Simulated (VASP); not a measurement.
# GaN: elastic constants with PBE

The system is GaN.

```xyz
4
Lattice="3.1800 0.0000 0.0000 -1.5900 2.7540 0.0000 0.0000 0.0000 5.1660" Properties=species:S:1:pos:R:3 pbc="T T T"
Ga    1.5900    0.9180    2.5830
Ga    0.0000    1.8360    0.0000
N     1.5900    0.9180    4.5203
N     0.0000    1.8360    1.9373
```

| Quantity | Value |
| --- | --- |
| Program | VASP 6.6.1 |
| Task | elastic constants |
| Functional | PBE |
| Potentials or basis | VASP PAW PBE potentials, release 64 (Ga_d, N) |
| Cutoff | 600 eV |
| k mesh | 7 × 7 × 4 |
| Occupations | gaussian, width 0.01 eV |
| Spin | no spin polarisation |
| Dipole correction | no |
| Ions in elastic constants | relaxed |
| Further INCAR settings | ALGO = Normal; EDIFF = 1e-08; NBANDS = 26; IBRION = 6; POTIM = 0.015; NSW = 1; ISIF = 3 |

```
Voigt bulk modulus                                      : 202 GPa
Highest phonon frequency at Γ, LO-TO splitting left out : 699 cm⁻¹
```

Phonon frequencies in cm⁻¹ (negative: imaginary):
```
              q point                                frequencies
(0.000, 0.000, 0.000)  0 0 0 133 133 336 543 543 545 555 555 699
```

Elastic tensor in Voigt notation (GPa, in the Cartesian axes of the cell as first typed):
```
353 140 107   0   0   0
140 353 107   0   0   0
107 107 404   0   0   0
  0   0   0  89   0   0
  0   0   0   0  89   0
  0   0   0   0   0 106
```

Clamped-ion elastic tensor (GPa):
```
418 109  70   0   0   0
109 418  70   0   0   0
 70  70 481   0   0   0
  0   0   0 108   0   0
  0   0   0   0 108   0
  0   0   0   0   0 154
```

Wall time 15 min on 1 thread of AMD EPYC 9R45 96-Core Processor (Zen 5), on a shared host, peak memory 0.33 GiB.

On the elastic constants: the pressures along x, y and z are 6.5, 6.5 and 8.6 GPa, from OUTCAR's first "in kB" line. VASP's IBRION = 6 tables leave the pressure out of the nine constants of the upper-left block (C11, C12, …, C33). This is a convention, and it matters only for a stressed cell: the moduli and the test of stability need the slopes of stress against strain, which include it. So each of those nine had the mean of the pressures along its two axes added, and the others, such as C44, are unchanged. For a stress that isn't hydrostatic this is approximate, and the constants may still be off by about 2.1 GPa. That makes C11 353 GPa in place of 346, and the Voigt bulk modulus 202 GPa in place of 195.

Caveat: the cell is under stress, which shifts elastic constants.
